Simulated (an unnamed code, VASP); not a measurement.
**AlRu: VASP beside the unnamed code**

```
Al Ru
1.0
     2.91681    0.00000    0.00000
     0.00000    2.91681    0.00000
     0.00000    0.00000    3.14118
Al Ru
1 1
Direct
  0.00000 0.00000 0.00000
  0.50000 0.50000 0.50000
```

Change from the starting cell: strain -0.025 along x and y, +0.050 along z, atoms carried along.

Alike in both runs: task single point; functional PBEsol; k mesh 16 × 16 × 16; occupations gaussian, width 0.15 eV; no spin polarisation.

|  | VASP | unnamed code |
| --- | --- | --- |
| version | VASP 6.6.1 | unnamed code |
| potentials or method | VASP PAW PBE potentials, release 64 (Al, Ru_pv) | scalar-relativistic, plane waves, PAW |
| plane-wave cutoff (eV) | 520 | 420 |
| valence electrons in the cell | 17 | 19 |

The unnamed code gave:

```
gap on the k mesh at the Fermi level (eV)                     : none
pressure (GPa)                                                : -2.3
traceless stress, the component that is largest in VASP (GPa) : -7.83
```

Which values does VASP return?

gap on the k mesh at the Fermi level (eV): none; pressure (GPa): -2.2; traceless stress, the component that is largest in VASP (GPa): -7.86.

VASP's potentials were made for PBE, not for PBEsol. A gap of «none» marks a metal or a gap that the smearing closes. The functional is the same, so the differences come from potentials, cutoffs and numerics. VASP's potentials hold 17 valence electrons a cell and the unnamed code's 19, so a difference there can come from the potentials and not from the codes.

Time and hardware:

- unnamed code: 6.5 s of wall time on 1 thread of an Intel Xeon at 2.7 GHz, started by `dft run input.yaml --threads 1 --pin off --max-ram 2560MiB --backend cpu --events-out ev --progress --plain --runs-dir out`.

Each run was timed once on a host shared with other jobs, which can slow it. A time includes anything else that the run computed. The unnamed code was a development build. These times show the scale of the cost.
